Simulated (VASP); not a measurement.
Write the native input for VASP 6.6.1 that does the following.

- Task: single point
- Functional: LDA
- Potentials or basis: VASP PAW LDA potentials, release 64 (Na_pv)
- Cutoff: 500 eV
- k mesh: 7 × 7 × 7
- Occupations: gaussian, width 0.1 eV
- Spin: no spin polarisation
- Dipole correction: no
- Further INCAR settings: ALGO = Normal; EDIFF = 1e-06; NBANDS = 10

The structure of Na lies in POSCAR:

```
Na
1.0
   -1.5705044980      1.5705044980      1.5705044980
    1.5705044980     -1.5705044980      1.5705044980
    1.5705044980      1.5705044980     -1.5705044980
Na
1
Direct
    0.0000000000      0.0000000000      0.0000000000
```

One way to write it, as run:

INCAR

```
SYSTEM = Na
ALGO = Normal
EDIFF = 1E-6
ENCUT = 500
GGA = CA
GGA_COMPAT = .False.
ISIF = 2
ISMEAR = 0
LASPH = .True.
LCHARG = .True.
LELF = .True.
LREAL = .False.
LVHAR = .True.
LWAVE = .False.
NBANDS = 10
NELM = 120
PREC = Accurate
SIGMA = 0.1
```

KPOINTS

```
k-points
0
Gamma
  7 7 7
  0 0 0
```

Potentials or basis: VASP PAW LDA potentials, release 64 (Na_pv).

Launch:

```sh
$ cat potpaw_LDA.64/Na_pv/POTCAR > POTCAR
$ mpirun -np 1 vasp_std > vasp.out
```

It gave:

```
Pressure               : 29.8 GPa
Band gap on the k mesh : zero (an odd number of electrons rules out a gap without spin polarisation)
```

Caveat: the k points lie up to 0.40 Å⁻¹ apart, too coarse for converged energies and pressures of a metal.

It took 1.8 s on 1 thread of Intel(R) Xeon(R) Processor (Emerald Rapids), on a shared host, peak memory 0.11 GiB.
